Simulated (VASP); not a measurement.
# Sn4As2Pt2S (a cell with a defect) in VASP: single point with PBE

Aim: the single point of Sn4As2Pt2S (a cell with a defect) with PBE.

Program: VASP 6.6.1. These are calculated values, not measurements. Logs are shortened: lines on timing, memory, paths and dates and some standing lists are left out, and cuts for length are marked.

## (1) The cell of the first run

The cell holds a defect, 9 atoms: a = 4.580 Å, b = 6.197 Å, c = 7.627 Å, α = 90.09°, β = 89.89°, γ = 69.00°.

## (2) Single point, PBE

Contents of INCAR:

```
PREC = Accurate
ENCUT = 400
EDIFF = 1E-6
ISMEAR = 0
SIGMA = 0.2182
LREAL = F
LASPH = T
NELM = 120
ALGO = Normal
ISIF = 2
LWAVE = F
LCHARG = F
GGA = PE
NELECT = 91.0
NBANDS = 56
GGA_COMPAT = F
```

Contents of KPOINTS:

```
Automatic mesh
0
Gamma
  4 3 3
  0.5 0.5 0
```

Contents of POSCAR:

```
Sn4As2Pt2S
1.0
    4.5797660000      0.0272480000     -0.0044750000
    2.2557430000     -5.7720130000      0.0050740000
    0.0074700000      0.0097400000     -7.6274270000
Sn As Pt S
4 2 2 1
Direct
    0.1270400000      0.7326550000      0.9792010000
    0.8885730000      0.2550420000      0.4688000000
    0.8662240000      0.2936230000      0.0321460000
    0.0997740000      0.7167650000      0.5296450000
    0.4145660000      0.1696980000      0.7656460000
    0.6202110000      0.8253070000      0.2315940000
    0.6918940000      0.6088260000      0.7280390000
    0.2864630000      0.4314280000      0.2539610000
    0.4950170000      0.0939740000      0.4639880000
```

Potentials or basis: VASP PAW PBE potentials, release 64 (Sn_d, As, Pt, S).

Launch:

```console
$ cat potpaw_PBE.64/Sn_d/POTCAR potpaw_PBE.64/As/POTCAR potpaw_PBE.64/Pt/POTCAR potpaw_PBE.64/S/POTCAR > POTCAR
$ mpirun -np 1 vasp_std > vasp.out
```

OUTCAR:

```text
PREC = Accurate
   ENCUT = 400
   EDIFF = 1E-6
   ISMEAR = 0
   LREAL = F
   LASPH = T
   NELM = 120
   ISIF = 2
   GGA = PE
   NELECT = 91.0

 ion  position               nearest neighbor table
   1  0.127  0.733  0.979-   8 2.73   6 2.91   7 3.06   7 3.08   6 3.17   3 3.27   3 3.37   4 3.43
                             3 3.53
   2  0.889  0.255  0.469-   9 2.35   9 2.59   7 2.84   8 2.94   8 3.06   4 3.16   5 3.21   5 3.31
                             3 3.34   4 3.36   4 3.75
   3  0.866  0.294  0.032-   8 2.91   7 2.96   8 3.00   5 3.10   5 3.19   1 3.27   2 3.34   1 3.37
                             1 3.53
   4  0.100  0.717  0.530-   7 2.67   8 2.68   9 2.96   7 2.97   6 3.07   2 3.16   2 3.36   1 3.43
                             2 3.75
   5  0.415  0.170  0.766-   9 2.35   3 3.10   3 3.19   2 3.21   2 3.31
   6  0.620  0.825  0.232-   9 2.35   1 2.91   4 3.07   8 3.16   1 3.17
   7  0.692  0.609  0.728-   4 2.67   2 2.84   3 2.96   4 2.97   1 3.06   1 3.08
   8  0.286  0.431  0.254-   9 2.54   4 2.68   1 2.73   3 2.91   2 2.94   3 3.00   2 3.06   6 3.16

   9  0.495  0.094  0.464-   5 2.35   2 2.35   6 2.35   8 2.54   2 2.59   4 2.96

  LATTYP: Found a triclinic cell.
 ALAT       =    11.7424605039
 B/A-ratio  =     1.0872582735
 C/A-ratio  =     0.6495603604
 COS(alpha) =     0.0006073866
 COS(beta)  =     0.6494547209
 COS(gamma) =     0.7399703685

  Lattice vectors:

 A1 = (  -6.8429790000,   5.7350250000,   7.6268280000)
 A2 = ( -11.4152750000,   5.7175170000,   0.0038760000)
 A3 = (  -0.0074700000,  -0.0097400000,   7.6274270000)

Analysis of symmetry for initial positions (statically):
=====================================================================
 Subroutine PRICEL returns:
 Original cell was already a primitive cell.

 Routine SETGRP: Setting up the symmetry group for a
 triclinic supercell.

 Subroutine GETGRP returns: Found  1 space group operations
 (whereof  1 operations were pure point group operations)
 out of a pool of  2 trial point group operations.

The static configuration has the point symmetry C_1 .

Analysis of symmetry for dynamics (positions and initial velocities):
=====================================================================
 Subroutine PRICEL returns:
 Original cell was already a primitive cell.

 Routine SETGRP: Setting up the symmetry group for a
 triclinic supercell.

 Subroutine GETGRP returns: Found  1 space group operations
 (whereof  1 operations were pure point group operations)
 out of a pool of  2 trial point group operations.
[... 115 lines left out ...]
   ISYM   =      2    0-nonsym 1-usesym 2-fastsym
   POTIM  = 0.5000    time-step for ionic-motion
   TEBEG  =    0.0;   TEEND  =   0.0 temperature during run
   PSTRESS=    0.0 pullay stress
   NELECT =      91.0000    total number of electrons
   NUPDOWN=      -1.0000    fix difference up-down
   EMIN   =  10.00;   EMAX   =-10.00  energy-range for DOS
   EFERMI =   0.00;   METHOD = LEGACY
   ISMEAR =     0;   SIGMA  =   0.22  broadening in eV -4-tet -1-fermi 0-gaus
   EFERMI_NEDOS =   21; number of points for ismear=-14 and -15
   IALGO  =     38    algorithm
   IMIX   =      4    mixing-type and parameters
     AMIX     =   0.40;   BMIX     =  1.00
     AMIX_MAG =   1.60;   BMIX_MAG =  1.00
  volume/ion in A,a.u.               =      22.46       151.53
  Fermi-wavevector in a.u.,A,eV,Ry     =   1.254787  2.371203 21.422232  1.574490
  Thomas-Fermi vector in A             =   2.388575
   LORBIT       =      0    0 simple, 1 ext, 2 COOP (PROOUT), +10 PAW based schemes
   GGA     = PE    functional components
   LHFCALC =     F    Hartree Fock is set to
   AEXX    =    0.0000 exact exchange contribution
   IVDW    =     0    specifies the selected vdW correction
   LEPSILON=     F    determine dielectric tensor
   LRPA    =     F    only Hartree local field effects (RPA)
 non-spin polarized calculation
 Gauss-broadening in eV      SIGMA  =   0.22
  energy-cutoff  :      400.00
  volume of cell :      202.10
 maximum number of plane-waves:      3698
 NGX is ok and might be reduce to    30
   NGX = 15   NGY = 21   NGZ = 25

 number of electron      91.0000025 magnetization

 Free energy of the ion-electron system (eV)
  ---------------------------------------------------
  ext. energy  EPLUGINS =         0.00000000
  ---------------------------------------------------
  free energy    TOTEN  =       -46.60588403 eV

  energy without entropy =      -46.46800939  energy(sigma->0) =      -46.53694671

 E-fermi :   7.4315     XC(G=0): -10.5906

 val. band max:        7.4234783428   @ k =  -0.1250   0.5000   0.3333
 cond. band min:       7.4605758294   @ k =   0.1250   0.5000   0.3333
 fundamental gap:      0.0370974865
 Fermi energy:         7.4315077128

 k-point     1 :       0.1250    0.1667    0.0000
  band No.  band energies     occupation
      1     -14.3231      2.00000
      2     -14.2141      2.00000
      3     -14.1631      2.00000
      4     -14.1437      2.00000
      5     -14.1325      2.00000
      6     -13.8728      2.00000
[... 1051 lines left out ...]
     55      11.2669      0.00000
     56      11.7887      0.00000

------------------------ aborting loop because EDIFF is reached ----------------------------------------

  FORCE on cell =-STRESS in cart. coord.  units (eV):
  Direction    XX          YY          ZZ          XY          YZ          ZX
  --------------------------------------------------------------------------------------
  -------------------------------------------------------------------------------------
  Total       -6.7262405    -10.9182119     -9.0823243     -1.9112653     -0.2026188      0.6724281
  in kB      -53.3245012    -86.5577442    -72.0031365    -15.1521892     -1.6063278      5.3308969
  external PRESSURE =     -70.6284606 kB  Pullay stress =       0.0000000 kB

 VOLUME and BASIS-vectors are now :
 -----------------------------------------------------------------------------
  energy-cutoff  :      400.00
  volume of cell :      202.10
      direct lattice vectors                 reciprocal lattice vectors
     4.579766000  0.027248000 -0.004475000     0.217845554  0.085135847  0.000322065
     2.255743000 -5.772013000  0.005074000     0.001028171 -0.172848160 -0.000219715
     0.007470000  0.009740000 -7.627427000    -0.000127126 -0.000164933 -0.131106146

 POSITION                                       TOTAL-FORCE (eV/Angst)
 -----------------------------------------------------------------------------------
      2.24181     -4.21590     -7.46564         0.180501     -0.197443      0.554603
      4.64827     -1.44333     -3.57842         1.445386     -2.380848     -0.444607
      4.62968     -1.67088     -0.24758        -0.252389     -0.046228      0.358560
      2.07774     -4.12930     -4.03664         0.801224      0.347587     -0.686139
      2.28713     -0.96075     -5.84090         0.039039      0.140110     -1.065355
      4.70383     -4.74453     -1.76505        -0.038855      0.995536      0.776510
      4.54751     -3.48821     -5.55307        -0.461756      0.262129     -0.524569
      2.28702     -2.47993     -1.93616         0.009362      0.303586      0.505144
      2.48251     -0.52441     -3.54077        -1.722512      0.575571      0.525853
 -----------------------------------------------------------------------------------
    total drift:                               -0.000301     -0.000070     -0.000537

  FREE ENERGIE OF THE ION-ELECTRON SYSTEM (eV)
  ---------------------------------------------------
  free  energy   TOTEN  =       -46.6058840315 eV

  energy  without entropy=      -46.4680093872  energy(sigma->0) =      -46.53694671
```

Wall time 2.8 min (1 thread of Intel Xeon 8481C, shared host); peak memory 0.3 GiB.

What came out:

```
Free energy   : -46.6059 eV
Largest force : 2.821 eV/Å
```

Forces in eV/Å, atoms in the order of the input:
```
Sn   0.181 -0.197  0.555
Sn   1.445 -2.381 -0.445
Sn  -0.252 -0.046  0.359
Sn   0.801  0.348 -0.686
As   0.039  0.140 -1.065
As  -0.039  0.996  0.777
Pt  -0.462  0.262 -0.525
Pt   0.009  0.304  0.505
S   -1.723  0.576  0.526
```

Caveat: the k points lie up to 0.37 Å⁻¹ apart, too coarse for converged energies and pressures of a metal; the cell carries a net charge on a neutralising background, which shifts energy and pressure; the cell is charged against a uniform background, so pressure and absolute levels hang on convention; spin-orbit coupling is left out, which moves the levels of the heavy elements.
